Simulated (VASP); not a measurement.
# Hf3TiN3 (Pm-3m) in VASP: notebook

Runs on Hf3TiN3. Level: PBE. Tasks: single point, relaxation of cell and atoms.

Program: VASP 6.6.1. These are calculated values, not measurements. Logs are shortened: lines on timing, memory, paths and dates and some standing lists are left out, and cuts for length are marked.

## (1) The cell of the first run

Symmetry: Pm-3m, No. 221, cubic system. The conventional cell has a = 4.474 Å, b = 4.474 Å, c = 4.474 Å, α = 90.00°, β = 90.00°, γ = 90.00°. Hf (site symmetry 4/mmm) has 4 N at 2.24 Å within 3.0 Å. Within 3.0 Å of Ti (site symmetry m-3m) lie 6 N at 2.24 Å. Within 3.0 Å of N (site symmetry 4/mmm) lie 4 Hf at 2.24 Å and 2 Ti at 2.24 Å.

The cell was generated, and may not be a known phase.

## (2) Single point, PBE, collinear spin

Contents of INCAR:

```
SYSTEM = Hf3TiN3
PREC = Accurate
ENCUT = 520
EDIFF = 1E-6
ISMEAR = 0
SIGMA = 0.2
LREAL = .FALSE.
LASPH = .TRUE.
NELM = 150
ALGO = Normal
ISIF = 2
LWAVE = .FALSE.
LCHARG = .FALSE.
ISPIN = 2
MAGMOM = 0 0 0 1 0 0 0
LORBIT = 11
LMAXMIX = 4
GGA = PE
NBANDS = 42
```

Contents of KPOINTS:

```
Automatic mesh
0
G
  4 4 4
  0 0 0
```

Contents of POSCAR:

```
Hf3TiN3
1.0
    4.4739159069      0.0000000000      0.0000000000
    0.0000000000      4.4739159069      0.0000000000
    0.0000000000      0.0000000000      4.4739159069
Hf Ti N
3 1 3
Direct
    0.0000000000      0.5000000000      0.5000000000
    0.5000000000      0.0000000000      0.5000000000
    0.5000000000      0.5000000000      0.0000000000
    0.0000000000      0.0000000000      0.0000000000
    0.5000000000      0.0000000000      0.0000000000
    0.0000000000      0.5000000000      0.0000000000
    0.0000000000      0.0000000000      0.5000000000
```

Potentials or basis: VASP PAW PBE potentials, release 64 (Hf_pv, Ti_sv, N).

The run is started by

```
$ cat potpaw_PBE.64/Hf_pv/POTCAR potpaw_PBE.64/Ti_sv/POTCAR potpaw_PBE.64/N/POTCAR > POTCAR
$ mpirun -np 1 vasp_std > vasp.out
```

OUTCAR:

```text
SYSTEM = Hf3TiN3
   PREC = Accurate
   ENCUT = 520
   EDIFF = 1E-6
   ISMEAR = 0
   LREAL = .FALSE.
   LASPH = .TRUE.
   NELM = 150
   ISIF = 2
   ISPIN = 2
   LORBIT = 11
   GGA = PE

 ion  position               nearest neighbor table
   1  0.000  0.500  0.500-   6 2.24   7 2.24   6 2.24   7 2.24   3 3.16   3 3.16   4 3.16   4 3.16
                             2 3.16   4 3.16   2 3.16   4 3.16   2 3.16   3 3.16   3 3.16   2 3.16
   2  0.500  0.000  0.500-   5 2.24   7 2.24   5 2.24   7 2.24   3 3.16   3 3.16   4 3.16   4 3.16
                             1 3.16   3 3.16   3 3.16   1 3.16   4 3.16   1 3.16   4 3.16   1 3.16
   3  0.500  0.500  0.000-   5 2.24   6 2.24   5 2.24   6 2.24   2 3.16   1 3.16   2 3.16   2 3.16
                             4 3.16   4 3.16   2 3.16   1 3.16   4 3.16   1 3.16   1 3.16   4 3.16
   4  0.000  0.000  0.000-   5 2.24   6 2.24   7 2.24   7 2.24   6 2.24   5 2.24   1 3.16   2 3.16
                             1 3.16   1 3.16   3 3.16   2 3.16   1 3.16   2 3.16   3 3.16   3 3.16
   5  0.500  0.000  0.000-   2 2.24   3 2.24   4 2.24   2 2.24   3 2.24   4 2.24
   6  0.000  0.500  0.000-   1 2.24   3 2.24   4 2.24   1 2.24   4 2.24   3 2.24
   7  0.000  0.000  0.500-   1 2.24   2 2.24   4 2.24   4 2.24   1 2.24   2 2.24

  LATTYP: Found a simple cubic cell.
 ALAT       =     4.4739159069

  Lattice vectors:

 A1 = (   4.4739159069,   0.0000000000,   0.0000000000)
 A2 = (   0.0000000000,   4.4739159069,   0.0000000000)
 A3 = (   0.0000000000,   0.0000000000,   4.4739159069)

Analysis of symmetry for initial positions (statically):
=====================================================================
 Subroutine PRICEL returns:
 Original cell was already a primitive cell.

 Routine SETGRP: Setting up the symmetry group for a
 simple cubic supercell.

 Subroutine GETGRP returns: Found 48 space group operations
 (whereof 48 operations were pure point group operations)
 out of a pool of 48 trial point group operations.

The static configuration has the point symmetry O_h .

Analysis of symmetry for dynamics (positions and initial velocities):
=====================================================================
 Subroutine PRICEL returns:
 Original cell was already a primitive cell.

 Routine SETGRP: Setting up the symmetry group for a
 simple cubic supercell.

 Subroutine GETGRP returns: Found 48 space group operations
 (whereof 48 operations were pure point group operations)
 out of a pool of 48 trial point group operations.

The dynamic configuration has the point symmetry O_h .

Analysis of structural, dynamic, and magnetic symmetry:
=====================================================================
 Subroutine PRICEL returns:
 Original cell was already a primitive cell.

[... 148 lines left out ...]
  ---------------------------------------------------
  free energy    TOTEN  =       -72.53671098 eV

  energy without entropy =      -72.47016490  energy(sigma->0) =      -72.50343794

 E-fermi :   7.5063     XC(G=0): -12.3118

 val. band max:        7.4377278677   @ k =   0.5000   0.2500   0.2500
 cond. band min:       7.5326248362   @ k =   0.5000   0.5000   0.0000
 fundamental gap:      0.0948969686
 Fermi energy:         7.5062620551

 spin component 1

 k-point     1 :       0.0000    0.0000    0.0000
  band No.  band energies     occupation
      1     -50.3395      1.00000
      2     -26.6183      1.00000
      3     -26.6183      1.00000
      4     -26.6183      1.00000
      5     -23.3841      1.00000
      6     -23.3841      1.00000
[... 419 lines left out ...]
     39      12.7086      0.00000
     40      12.7086      0.00000
 Fermi energy:         7.5062620551

 spin component 2

 k-point     1 :       0.0000    0.0000    0.0000
  band No.  band energies     occupation
      1     -50.3395      1.00000
      2     -26.6182      1.00000
      3     -26.6182      1.00000
      4     -26.6182      1.00000
      5     -23.3841      1.00000
      6     -23.3841      1.00000
[... 419 lines left out ...]
     39      12.7086      0.00000
     40      12.7086      0.00000
 [bands above 40 left out]

------------------------ aborting loop because EDIFF is reached ----------------------------------------

  FORCE on cell =-STRESS in cart. coord.  units (eV):
  Direction    XX          YY          ZZ          XY          YZ          ZX
  --------------------------------------------------------------------------------------
  -------------------------------------------------------------------------------------
  Total       -0.8156075     -0.8156075     -0.8156075      0.0000000      0.0000000      0.0000000
  in kB      -14.5924547    -14.5924547    -14.5924547      0.0000000      0.0000000      0.0000000
  external PRESSURE =     -14.5924547 kB  Pullay stress =       0.0000000 kB

 VOLUME and BASIS-vectors are now :
 -----------------------------------------------------------------------------
  energy-cutoff  :      520.00
  volume of cell :       89.55
      direct lattice vectors                 reciprocal lattice vectors
     4.473915907  0.000000000  0.000000000     0.223517836  0.000000000  0.000000000
     0.000000000  4.473915907  0.000000000     0.000000000  0.223517836  0.000000000
     0.000000000  0.000000000  4.473915907     0.000000000  0.000000000  0.223517836

 POSITION                                       TOTAL-FORCE (eV/Angst)
 -----------------------------------------------------------------------------------
      0.00000      2.23696      2.23696         0.000000      0.000000      0.000000
      2.23696      0.00000      2.23696         0.000000      0.000000      0.000000
      2.23696      2.23696      0.00000         0.000000      0.000000      0.000000
      0.00000      0.00000      0.00000         0.000000      0.000000      0.000000
      2.23696      0.00000      0.00000         0.000000      0.000000      0.000000
      0.00000      2.23696      0.00000         0.000000      0.000000      0.000000
      0.00000      0.00000      2.23696         0.000000      0.000000      0.000000
 -----------------------------------------------------------------------------------
    total drift:                                0.000000      0.000000     -0.000000

  FREE ENERGIE OF THE ION-ELECTRON SYSTEM (eV)
  ---------------------------------------------------
  free  energy   TOTEN  =       -72.5367109813 eV

  energy  without entropy=      -72.4701648981  energy(sigma->0) =      -72.50343794

 total charge

# of ion       s       p       d       tot
------------------------------------------
    1        0.316   6.547   1.709   8.571
    2        0.316   6.547   1.709   8.571
    3        0.316   6.547   1.709   8.571
    4        2.153   6.158   1.888  10.199
    5        1.240   2.486   0.000   3.725
    6        1.240   2.486   0.000   3.725
    7        1.240   2.486   0.000   3.725
--------------------------------------------------
tot          6.820  33.254   7.015  47.089

 magnetization (x)

# of ion       s       p       d       tot
------------------------------------------
    1        0.000  -0.000  -0.000  -0.000
    2        0.000  -0.000  -0.000  -0.000
    3        0.000  -0.000  -0.000  -0.000
    4        0.000   0.000   0.000   0.000
    5        0.000   0.000   0.000   0.000
    6        0.000   0.000   0.000   0.000
    7        0.000   0.000   0.000   0.000
--------------------------------------------------
tot          0.000  -0.000   0.000   0.000
```

OSZICAR:

```text
N       E                     dE             d eps       ncg     rms          rms(c)
DAV:   1     0.437114786245E+03    0.43711E+03   -0.29292E+04  1680   0.142E+03
DAV:   2    -0.380487609774E+02   -0.47516E+03   -0.44908E+03  1820   0.399E+02
DAV:   3    -0.828499031500E+02   -0.44801E+02   -0.43486E+02  2250   0.107E+02
DAV:   4    -0.847729048852E+02   -0.19230E+01   -0.19053E+01  2472   0.208E+01
DAV:   5    -0.848076101278E+02   -0.34705E-01   -0.34579E-01  2208   0.228E+00    0.902E+01
DAV:   6    -0.753874187780E+02    0.94202E+01   -0.60353E+01  2266   0.492E+01    0.554E+01
DAV:   7    -0.787903536381E+02   -0.34029E+01   -0.15073E+02  2408   0.566E+01    0.581E+01
DAV:   8    -0.760631274286E+02    0.27272E+01   -0.10607E+01  2020   0.130E+01    0.283E+01
DAV:   9    -0.725078163172E+02    0.35553E+01   -0.53570E+00  2394   0.238E+01    0.285E+00
DAV:  10    -0.725503539917E+02   -0.42538E-01   -0.88104E-01  2200   0.335E+00    0.195E+00
DAV:  11    -0.725418627405E+02    0.84913E-02   -0.45042E-02  2238   0.922E-01    0.111E+00
DAV:  12    -0.725444569762E+02   -0.25942E-02   -0.15740E-01  2210   0.115E+00    0.700E-01
DAV:  13    -0.725394821364E+02    0.49748E-02   -0.10203E-01  2198   0.116E+00    0.529E-01
DAV:  14    -0.725367194574E+02    0.27627E-02   -0.19122E-02  2132   0.506E-01    0.777E-02
DAV:  15    -0.725367111399E+02    0.83175E-05   -0.27365E-04  2036   0.718E-02    0.341E-02
DAV:  16    -0.725367116044E+02   -0.46455E-06   -0.19161E-05  2068   0.198E-02    0.122E-02
DAV:  17    -0.725367109813E+02    0.62309E-06   -0.32379E-06  1718   0.852E-03
   1 F= -.72536711E+02 E0= -.72503438E+02  d E =-.665461E-01  mag=     0.0000
```

stdout:

```text
POSCAR found type information on POSCAR HfTiN
 POSCAR found :  3 types and       7 ions
 scaLAPACK will be used
 LDA part: xc-table for (Slater+PW92), standard interpolation
 POSCAR, INCAR and KPOINTS ok, starting setup
 FFT: planning ... GRIDC
 FFT: planning ... GRID_SOFT
 FFT: planning ... GRID
 WAVECAR not read
 entering main loop
```

It took 98 s on 1 thread of Intel Xeon Platinum 8259CL at 2.50GHz (Skylake/Cascade Lake), shared host; peak memory 0.27 GiB.

What came out:

```yaml
Free_energy: -72.5367 eV
Pressure: -1.5 GPa
Net_moment: 0.00 μB per cell
Valence_electrons_inside_the_program's_atomic_spheres: Hf 8.57; Ti 10.20; N 3.73
```

Levels at points of the mesh, in eV from the Fermi level:
Spin up:
| k point | band 25 | band 26 | band 27 | band 28 | band 29 | band 30 | band 31 | band 32 |
| --- | --- | --- | --- | --- | --- | --- | --- | --- |
| (0.00, 0.00, 0.00) | -2.72 | -2.72 | -2.44 | -2.44 | -2.44 | 0.28 | 0.28 | 0.28 |
| (0.50, 0.00, 0.00) | -3.05 | -3.02 | -1.64 | -1.27 | 0.38 | 0.38 | 1.09 | 1.38 |
| (0.50, 0.50, 0.00) | -4.30 | -1.51 | -0.84 | 0.03 | 0.03 | 0.97 | 0.97 | 1.54 |
| (0.50, 0.50, 0.50) | -4.94 | -0.59 | -0.59 | -0.59 | 0.26 | 1.55 | 1.55 | 1.55 |
Spin down:
```csv
k point,band 25,band 26,band 27,band 28,band 29,band 30,band 31,band 32
"(0.00, 0.00, 0.00)",-2.72,-2.72,-2.44,-2.44,-2.44,0.28,0.28,0.28
"(0.50, 0.00, 0.00)",-3.05,-3.02,-1.64,-1.27,0.38,0.38,1.09,1.38
"(0.50, 0.50, 0.00)",-4.30,-1.51,-0.84,0.03,0.03,0.97,0.97,1.54
"(0.50, 0.50, 0.50)",-4.94,-0.59,-0.59,-0.59,0.26,1.55,1.55,1.55
```

Caveat: spin-orbit coupling is left out, which moves the levels of the heavy elements.

## (3) Relaxation of cell and atoms, PBE, collinear spin

This run uses another cell than the first one, of 15.20 Å³/atom.

Contents of INCAR:

```
PREC = Accurate
ENCUT = 600
EDIFF = 1E-7
ISMEAR = 0
SIGMA = 0.2
LREAL = False
LASPH = True
NELM = 150
ALGO = Normal
ISIF = 3
LWAVE = False
LCHARG = False
ISPIN = 2
MAGMOM = 0 0 0 1 0 0 0
LORBIT = 11
LMAXMIX = 4
GGA = PE
IBRION = 2
NSW = 36
EDIFFG = -0.08
```

Contents of KPOINTS:

```
regular mesh
0
Gamma
  4 4 4
```

Changes to POSCAR since step 2:

```diff
@@ -2,5 +2,5 @@
 1.0
-    4.4739159069      0.0000000000      0.0000000000
-    0.0000000000      4.4739159069      0.0000000000
-    0.0000000000      0.0000000000      4.4739159069
+    4.7386315000      0.0000000000      0.0000000000
+    0.0000000000      4.7386315000      0.0000000000
+    0.0000000000      0.0000000000      4.7386315000
 Hf Ti N
```

Potentials or basis: VASP PAW PBE potentials, release 64 (Hf_pv, Ti_sv, N).

The run is started by

```
$ cat potpaw_PBE.64/Hf_pv/POTCAR potpaw_PBE.64/Ti_sv/POTCAR potpaw_PBE.64/N/POTCAR > POTCAR
$ mpirun -np 1 vasp_std > vasp.out
```

Wall time 10 min (1 thread of Intel Xeon Platinum 8259CL at 2.50GHz (Skylake/Cascade Lake), shared host); peak memory 0.34 GiB.

It converged, with:

* Free energy: -72.5655 eV
* Relaxed volume: 12.74 Å³/atom
* Relaxed cell: a = 4.468 Å, b = 4.468 Å, c = 4.468 Å, α = 90.00°, β = 90.00°, γ = 90.00°
* Space group after relaxing (to 0.1 Å): Pm-3m (No. 221)
* Energy gained by relaxing: 253.2 meV/atom
* Ionic steps: 4
* Pressure after relaxing: -0.6 GPa
* Net moment: 0.00 μB per cell
* Valence electrons inside the program's atomic spheres: Hf 8.58; Ti 10.21; N 3.71

Step by step:
| step | energy change (eV) | largest force (eV/Å) | pressure (GPa) | volume (Å³) |
| --- | --- | --- | --- | --- |
| 1 | 0.0000 | 0.0000 | -27.80 | 106.40 |
| 2 | 2.1188 | 0.0000 | 83.18 | 70.74 |
| 3 | -1.7661 | 0.0000 | -2.32 | 89.88 |
| 4 | -1.7726 | 0.0000 | -0.58 | 89.17 |

Final structure:
```
Hf Ti N
1.0
     4.46765    0.00000    0.00000
     0.00000    4.46765    0.00000
     0.00000    0.00000    4.46765
Hf Ti N
3 1 3
Direct
  0.00000 0.50000 0.50000
  0.50000 0.00000 0.50000
  0.50000 0.50000 0.00000
  0.00000 0.00000 0.00000
  0.50000 0.00000 0.00000
  0.00000 0.50000 0.00000
  0.00000 0.00000 0.50000
```

Levels at points of the mesh, in eV from the Fermi level:
Spin up:
| k point | band 25 | band 26 | band 27 | band 28 | band 29 | band 30 | band 31 | band 32 |
| --- | --- | --- | --- | --- | --- | --- | --- | --- |
| (0.00, 0.00, 0.00) | -2.73 | -2.73 | -2.45 | -2.45 | -2.45 | 0.27 | 0.27 | 0.27 |
| (0.50, 0.00, 0.00) | -3.05 | -3.03 | -1.65 | -1.28 | 0.39 | 0.39 | 1.11 | 1.39 |
| (0.50, 0.50, 0.00) | -4.31 | -1.52 | -0.84 | 0.03 | 0.03 | 0.97 | 0.97 | 1.55 |
| (0.50, 0.50, 0.50) | -4.96 | -0.59 | -0.59 | -0.59 | 0.28 | 1.56 | 1.56 | 1.56 |
Spin down:
```
           k point  band 24  band 25  band 26  band 27  band 28  band 29  band 30  band 31  band 32  band 33
(0.00, 0.00, 0.00)    -2.73    -2.73    -2.73    -2.45    -2.45    -2.45     0.27     0.27     0.27     1.25
(0.50, 0.00, 0.00)    -3.05    -3.05    -3.03    -1.65    -1.28     0.39     0.39     1.11     1.39     1.57
(0.50, 0.50, 0.00)    -4.31    -4.31    -1.52    -0.84     0.03     0.03     0.97     0.97     1.55     1.97
(0.50, 0.50, 0.50)    -4.96    -4.96    -0.59    -0.59    -0.59     0.28     1.56     1.56     1.56     4.13
```

Caveat: the volume moved by over 15 % at a fixed basis, so the end points are rough; spin-orbit coupling is left out, which moves the levels of the heavy elements.

(Part 1 of 2 ends here.)
